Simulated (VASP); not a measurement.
A run of VASP 6.6.1:

File INCAR:

```
SYSTEM = Al6N
PREC     = Accurate       ! precision mode
ENCUT    = 520            ! plane-wave cutoff, eV
EDIFF    = 1E-6           ! SCF threshold, eV
ISMEAR   = 0              ! smearing method
SIGMA    = 0.1            ! smearing width, eV
LREAL    = .FALSE.        ! projectors in reciprocal space
LASPH    = .TRUE.         ! aspherical terms in the spheres
NELM     = 80             ! most SCF steps
ALGO     = Normal         ! electronic algorithm
ISIF     = 2              ! what is computed and relaxed
LWAVE    = .FALSE.        ! write WAVECAR
LCHARG   = .FALSE.        ! write CHGCAR
LDIPOL   = .TRUE.       
IDIPOL   = 3            
DIPOL    = 0.5 0.5 0.311
GGA      = PE             ! functional
NBANDS   = 36             ! bands
```

Contents of KPOINTS:

```
Automatic mesh
0
G
  5 5 1
  0 0 0
```

File POSCAR:

```
Al6N
1.0
    5.7143028096      0.0000000000      0.0000000000
    0.0000000000      5.7143028096      0.0000000000
    0.0000000000      0.0000000000     22.1750227687
Al N
12 2
Direct
    0.2500000000      0.2500000000      0.1803831293
    0.2500000000      0.7500000000      0.1803831293
    0.7500000000      0.2500000000      0.1803831293
    0.7500000000      0.7500000000      0.1803831293
    0.0000000000      0.0000000000      0.2744094920
    0.0000000000      0.5000000000      0.2744094920
    0.5000000000      0.0000000000      0.2744094920
    0.5000000000      0.5000000000      0.2744094920
    0.2500000000      0.2500000000      0.3686590473
    0.2500000000      0.7500000000      0.3686590473
    0.7500000000      0.2500000000      0.3686590473
    0.7500000000      0.7500000000      0.3686590473
    0.4125002618      0.5000000000      0.5310038637
    0.5874997382      0.5000000000      0.5310038637
```

Potentials or basis: VASP PAW PBE potentials, release 64 (Al, N).

Command:

```bash
$ cat potpaw_PBE.64/Al/POTCAR potpaw_PBE.64/N/POTCAR > POTCAR
$ mpirun -np 1 vasp_std > vasp.out
```

Hardware: 1 thread of Intel(R) Xeon(R) Platinum 8259CL CPU @ 2.50GHz (Skylake/Cascade Lake) (shared host).

Q: How long does it take, and how much memory?

A: Run time: 9.9 min on 1 thread of Intel(R) Xeon(R) Platinum 8259CL CPU @ 2.50GHz (Skylake/Cascade Lake), on a shared host, peak memory 0.69 GiB. Counts: scf iterations 25, k points 9.
